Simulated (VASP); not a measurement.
# V in VASP: further runs

Aim: see how the results for V move with the level of theory and the settings. Levels: LDA, PBE. Tasks: electric field gradients.

Everything below comes from runs of VASP 6.6.1. Logs are shortened: lines on timing, memory, paths and dates and some standing lists are left out, and cuts for length are marked.

### Step 1. The cell of the first run

The structure is cubic, space group Fd-3m (No. 227). The conventional cell has a = 5.467 Å, b = 5.467 Å, c = 5.467 Å, α = 90.00°, β = 90.00°, γ = 90.00°. V (site symmetry -43m) has 4 V at 2.37 Å within 3.1 Å.

This isn't the form of V at room conditions, which is bcc.

### Step 2. Electric field gradients, LDA, collinear spin, ferromagnetic start

The input, INCAR:

```
SYSTEM = V
PREC = Accurate
ENCUT = 520
EDIFF = 1E-8
ISMEAR = -1
SIGMA = 0.08
LREAL = .FALSE.
LASPH = .TRUE.
NELM = 150
ALGO = Normal
ISIF = 2
LWAVE = .FALSE.
LCHARG = .FALSE.
ISPIN = 2
MAGMOM = 1.5 1.5
LORBIT = 11
LMAXMIX = 4
GGA = CA
LEFG = .TRUE.
NBANDS = 24
```

The input, KPOINTS:

```
regular mesh
0
G
  10 10 10
  0 0 0
```

The input, POSCAR:

```
V
1.0
    0.0000000000      2.7334772435      2.7334772435
    2.7334772435      0.0000000000      2.7334772435
    2.7334772435      2.7334772435      0.0000000000
V
2
Direct
    0.0000000000      0.0000000000      0.0000000000
    0.2500000000      0.2500000000      0.2500000000
```

Potentials or basis: VASP PAW LDA potentials, release 64 (V_sv).

Command:

```sh
cat potpaw_LDA.64/V_sv/POTCAR > POTCAR
mpirun -np 1 vasp_std > vasp.out
```

OUTCAR:

```text
SYSTEM = V
   PREC = Accurate
   ENCUT = 520
   EDIFF = 1E-8
   ISMEAR = -1
   LREAL = .FALSE.
   LASPH = .TRUE.
   NELM = 150
   ISIF = 2
   ISPIN = 2
   LORBIT = 11
   GGA = CA

 ion  position               nearest neighbor table
   1  0.000  0.000  0.000-   2 2.37   2 2.37   2 2.37   2 2.37
   2  0.250  0.250  0.250-   1 2.37   1 2.37   1 2.37   1 2.37

  LATTYP: Found a face centered cubic cell.
 ALAT       =     5.4669544870

  Lattice vectors:

 A1 = (   0.0000000000,   2.7334772435,   2.7334772435)
 A2 = (   2.7334772435,   0.0000000000,   2.7334772435)
 A3 = (   2.7334772435,   2.7334772435,   0.0000000000)

Analysis of symmetry for initial positions (statically):
=====================================================================
 Subroutine PRICEL returns:
 Original cell was already a primitive cell.

 Routine SETGRP: Setting up the symmetry group for a
 face centered cubic supercell.

 Subroutine GETGRP returns: Found 48 space group operations
 (whereof 24 operations were pure point group operations)
 out of a pool of 48 trial point group operations.

The static configuration has the point symmetry T_d .
 The point group associated with its full space group is O_h .

Analysis of symmetry for dynamics (positions and initial velocities):
=====================================================================
 Subroutine PRICEL returns:
 Original cell was already a primitive cell.

 Routine SETGRP: Setting up the symmetry group for a
 face centered cubic supercell.

 Subroutine GETGRP returns: Found 48 space group operations
 (whereof 24 operations were pure point group operations)
 out of a pool of 48 trial point group operations.

The dynamic configuration has the point symmetry T_d .
 The point group associated with its full space group is O_h .

Analysis of structural, dynamic, and magnetic symmetry:
=====================================================================
 Subroutine PRICEL returns:
 Original cell was already a primitive cell.

 Routine SETGRP: Setting up the symmetry group for a
 face centered cubic supercell.

 Subroutine GETGRP returns: Found 48 space group operations
 (whereof 24 operations were pure point group operations)
 out of a pool of 48 trial point group operations.

The overall configuration has the point symmetry T_d .
 The point group associated with its full space group is O_h .

 Subroutine INISYM returns: Found 48 space group operations
 (whereof 24 operations are pure point group operations),
 and found     1 'primitive' translations

----------------------------------------------------------------------------------------

                                     Primitive cell

  volume of cell :      40.8485

  direct lattice vectors                    reciprocal lattice vectors
     0.000000000  2.733477243  2.733477243    -0.182917199  0.182917199  0.182917199
     2.733477243  0.000000000  2.733477243     0.182917199 -0.182917199  0.182917199
     2.733477243  2.733477243  0.000000000     0.182917199  0.182917199 -0.182917199

  length of vectors
     3.865720590  3.865720590  3.865720590     0.316821882  0.316821882  0.316821882

  position of ions in fractional coordinates (direct lattice)
     0.000000000  0.000000000  0.000000000
     0.250000000  0.250000000  0.250000000

  ion indices of the primitive-cell ions
   primitive index   ion index
                 1           1
                 2           2

----------------------------------------------------------------------------------------

 KPOINTS: regular mesh

Automatic generation of k-mesh.
 Grid dimensions read from file:
 generate k-points for:   10   10   10

 Generating k-lattice:

  Cartesian coordinates                     Fractional coordinates (reciprocal lattice)
    -0.018291720  0.018291720  0.018291720     0.100000000  0.000000000  0.000000000
     0.018291720 -0.018291720  0.018291720     0.000000000  0.100000000  0.000000000
     0.018291720  0.018291720 -0.018291720     0.000000000  0.000000000  0.100000000

  Length of vectors
     0.031682188  0.031682188  0.031682188

  Shift w.r.t. Gamma in fractional coordinates (k-lattice)
     0.000000000  0.000000000  0.000000000

 Subroutine IBZKPT returns following result:
 ===========================================

 Found     47 irreducible k-points:

 Following reciprocal coordinates:
            Coordinates               Weight
  0.000000  0.000000  0.000000      1.000000
  0.100000  0.000000  0.000000      8.000000
  0.200000  0.000000  0.000000      8.000000
  0.300000  0.000000  0.000000      8.000000
  0.400000  0.000000  0.000000      8.000000
  0.500000  0.000000  0.000000      4.000000
[... 16 lines left out ...]
  0.300000  0.300000  0.000000      6.000000
  0.400000  0.300000  0.000000     24.000000
 [... further k-points ...]
   k-points           NKPTS =     47   k-points in BZ     NKDIM =     47   number of bands    NBANDS=     24
   number of dos      NEDOS =    301   number of ions     NIONS =      2
   total plane-waves  NPLWV =  27000
   dimension x,y,z NGX =    30 NGY =   30 NGZ =   30
   dimension x,y,z NGXF=    60 NGYF=   60 NGZF=   60
   ions per type =               2
   NGX,Y,Z   is equivalent  to a cutoff of  12.90, 12.90, 12.90 a.u.
   NGXF,Y,Z  is equivalent  to a cutoff of  25.80, 25.80, 25.80 a.u.
 SYSTEM =  V
   PREC   = accura    normal or accurate (medium, high low for compatibility)
   ISTART =      0    job   : 0-new  1-cont  2-samecut
   ICHARG =      2    charge: 1-file 2-atom 10-const
   ISPIN  =      2    spin polarized calculation?
   LNONCOLLINEAR =      F non collinear calculations
   LSORBIT =      F    spin-orbit coupling
   LASPH  =      T    aspherical Exc in radial PAW
   ENCUT  =  520.0 eV  38.22 Ry    6.18 a.u.   7.19  7.19  7.19*2*pi/ulx,y,z
   NELM   =    150;   NELMIN=  2; NELMDL= -5     # of ELM steps
   EDIFF  = 0.1E-07   stopping-criterion for ELM
   LREAL  =      F    real-space projection
   EDIFFG = 0.1E-06   stopping-criterion for IOM
   NSW    =      0    number of steps for IOM
   IBRION =     -1    ionic relax: 0-MD 1-quasi-New 2-CG
   NFREE  =      0    steps in history (QN), initial steepest desc. (CG)
   ISIF   =      2    stress and relaxation
   ISYM   =      2    0-nonsym 1-usesym 2-fastsym
   POTIM  = 0.5000    time-step for ionic-motion
   TEBEG  =    0.0;   TEEND  =   0.0 temperature during run
   PSTRESS=    0.0 pullay stress
   NELECT =      26.0000    total number of electrons
   NUPDOWN=      -1.0000    fix difference up-down
   EMIN   =  10.00;   EMAX   =-10.00  energy-range for DOS
   EFERMI =   0.00;   METHOD = LEGACY
   ISMEAR =    -1;   SIGMA  =   0.08  broadening in eV -4-tet -1-fermi 0-gaus
   EFERMI_NEDOS =   21; number of points for ismear=-14 and -15
   IALGO  =     38    algorithm
   IMIX   =      4    mixing-type and parameters
     AMIX     =   0.40;   BMIX     =  1.00
     AMIX_MAG =   1.60;   BMIX_MAG =  1.00
  volume/ion in A,a.u.               =      20.42       137.83
  Fermi-wavevector in a.u.,A,eV,Ry     =   1.408231  2.661170 26.981901  1.983114
  Thomas-Fermi vector in A             =   2.530409
   LORBIT       =     11    0 simple, 1 ext, 2 COOP (PROOUT), +10 PAW based schemes
   GGA     = CA    functional components
   LHFCALC =     F    Hartree Fock is set to
   AEXX    =    0.0000 exact exchange contribution
   IVDW    =     0    specifies the selected vdW correction
   LEPSILON=     F    determine dielectric tensor
   LRPA    =     F    only Hartree local field effects (RPA)
 spin polarized calculation
  energy-cutoff  :      520.00
  volume of cell :       40.85
 maximum number of plane-waves:      1113
 NGX is ok and might be reduce to    30
   NGX = 15   NGY = 15   NGZ = 15

 number of electron      25.9999990 magnetization       2.0651841

 Free energy of the ion-electron system (eV)
  ---------------------------------------------------
  ext. energy  EPLUGINS =         0.00000000
  ---------------------------------------------------
  free energy    TOTEN  =       -14.81348435 eV

  energy without entropy =      -14.69262942  energy(sigma->0) =      -14.75305689

 E-fermi :   5.0830     XC(G=0): -10.7351

 val. band max:        5.0806228562   @ k =  -0.4000   0.4000   0.0000
 cond. band min:       5.0846451973   @ k =   0.4000   0.4000   0.0000
 fundamental gap:      0.0040223410
 Fermi energy:         5.0830222866

 spin component 1

 k-point     1 :       0.0000    0.0000    0.0000
  band No.  band energies     occupation
      1     -58.3154      1.00000
      2     -57.8447      1.00000
      3     -32.7464      1.00000
      4     -32.7464      1.00000
      5     -32.7464      1.00000
      6     -32.0637      1.00000
[... 16 lines left out ...]
     23      17.7399      0.00000
     24      17.7399      0.00000
[... 598 lines left out ...]
      2     -57.9772      1.00000
      3     -32.8845      1.00000
      4     -32.8777      1.00000
      5     -32.5694      1.00000
      6     -32.2537      1.00000
[... 16 lines left out ...]
     23      15.2701      0.00000
     24      16.3183      0.00000

 [... further k-points ...]

 spin component 2

 k-point     1 :       0.0000    0.0000    0.0000
  band No.  band energies     occupation
      1     -57.5435      1.00000
      2     -57.0741      1.00000
      3     -31.9823      1.00000
      4     -31.9823      1.00000
      5     -31.9823      1.00000
      6     -31.3045      1.00000
[... 16 lines left out ...]
     23      17.8978      0.00000
     24      18.2520      0.00000
[... 598 lines left out ...]
      2     -57.2062      1.00000
      3     -32.1222      1.00000
      4     -32.1153      1.00000
      5     -31.8071      1.00000
      6     -31.4936      1.00000
[... 16 lines left out ...]
     23      15.6591      0.00000
     24      16.7682      0.00000

 [... further k-points ...]

------------------------ aborting loop because EDIFF is reached ----------------------------------------

  FORCE on cell =-STRESS in cart. coord.  units (eV):
  Direction    XX          YY          ZZ          XY          YZ          ZX
  --------------------------------------------------------------------------------------
  -------------------------------------------------------------------------------------
  Total       -2.3549540     -2.3549540     -2.3549540      0.0000000     -0.0000000      0.0000000
  in kB      -92.3669554    -92.3669554    -92.3669554      0.0000000     -0.0000000      0.0000000
  external PRESSURE =     -92.3669554 kB  Pullay stress =       0.0000000 kB

 VOLUME and BASIS-vectors are now :
 -----------------------------------------------------------------------------
  energy-cutoff  :      520.00
  volume of cell :       40.85
      direct lattice vectors                 reciprocal lattice vectors
     0.000000000  2.733477243  2.733477243    -0.182917199  0.182917199  0.182917199
     2.733477243  0.000000000  2.733477243     0.182917199 -0.182917199  0.182917199
     2.733477243  2.733477243  0.000000000     0.182917199  0.182917199 -0.182917199

 POSITION                                       TOTAL-FORCE (eV/Angst)
 -----------------------------------------------------------------------------------
      0.00000      0.00000      0.00000        -0.000000     -0.000000     -0.000000
      1.36674      1.36674      1.36674         0.000000      0.000000      0.000000
 -----------------------------------------------------------------------------------
    total drift:                                0.000000     -0.000000      0.000000

  FREE ENERGIE OF THE ION-ELECTRON SYSTEM (eV)
  ---------------------------------------------------
  free  energy   TOTEN  =       -14.8134843498 eV

  energy  without entropy=      -14.6926294243  energy(sigma->0) =      -14.75305689

 Electric field gradients (V/A^2)
---------------------------------------------------------------------
 ion       V_xx      V_yy      V_zz      V_xy      V_xz      V_yz
---------------------------------------------------------------------
   1      -0.000    -0.000     0.000    -0.002    -0.002    -0.002
   2      -0.000    -0.000     0.000    -0.002    -0.002    -0.002
---------------------------------------------------------------------

 Electric field gradients after diagonalization (V/A^2)
 (convention: |V_zz| > |V_xx| > |V_yy|)
----------------------------------------------------------------------
 ion       V_xx      V_yy      V_zz     asymmetry (V_yy - V_xx)/ V_zz
----------------------------------------------------------------------
   1       0.002     0.002    -0.004       0.000
   2       0.002     0.002    -0.004       0.000
----------------------------------------------------------------------

           NMR quadrupolar parameters

 Cq : quadrupolar parameter    Cq=e*Q*V_zz/h
 eta: asymmetry parameters     (V_yy - V_xx)/ V_zz
 Q  : nuclear electric quadrupole moment in mb (millibarn)
----------------------------------------------------------------------
 ion       Cq(MHz)       eta       Q (mb)
----------------------------------------------------------------------
   1      -0.000       0.000       1.000
   2      -0.000       0.000       1.000
----------------------------------------------------------------------

 total charge

# of ion       s       p       d       tot
------------------------------------------
    1        2.371   6.071   3.263  11.705
    2        2.371   6.071   3.263  11.705
--------------------------------------------------
tot          4.743  12.142   6.526  23.411

 magnetization (x)

# of ion       s       p       d       tot
------------------------------------------
    1        0.045   0.042   0.855   0.941
    2        0.045   0.042   0.855   0.941
--------------------------------------------------
tot          0.089   0.083   1.709   1.882
```

Run time: 3 min. Hardware: 1 thread of AMD EPYC (Zen 3), shared host; peak memory 0.17 GiB.

Results:

```yaml
Free_energy: -14.8135 eV
Pressure: -9.2 GPa
Net_moment: 2.07 μB per cell
Site_moments: V +0.94 μB
Largest_electric_field_gradient_by_atom: under 0.05 V/Å² on every atom
Valence_electrons_inside_the_program's_atomic_spheres: V 11.71
```

Levels at points of the mesh, in eV from the Fermi level:
Spin up:
```
           k point  band 12  band 13  band 14  band 15  band 16  band 17
(0.00, 0.00, 0.00)    -0.92    -0.92    -0.92     1.01     1.01     1.01
(0.50, 0.00, 0.00)    -1.16    -0.92    -0.92    -0.17     1.74     1.74
(0.50, 0.50, 0.00)    -0.83    -0.35    -0.35     0.82     0.82     2.79
```
Spin down:
```
           k point  band 8  band 9  band 10  band 11  band 12  band 13  band 14  band 15  band 16  band 17
(0.00, 0.00, 0.00)  -36.39   -4.78    -0.64    -0.64    -0.13    -0.13    -0.13     1.69     1.69     1.69
(0.50, 0.00, 0.00)  -36.30   -1.68    -1.18    -0.59    -0.59    -0.11    -0.11     0.52     2.38     2.38
(0.50, 0.50, 0.00)  -36.22   -1.68    -1.68    -0.01    -0.01     0.31     0.31     1.44     1.44     3.56
```

Caveat: the cell stands under tension.

(Continued in part 2 of 3.)
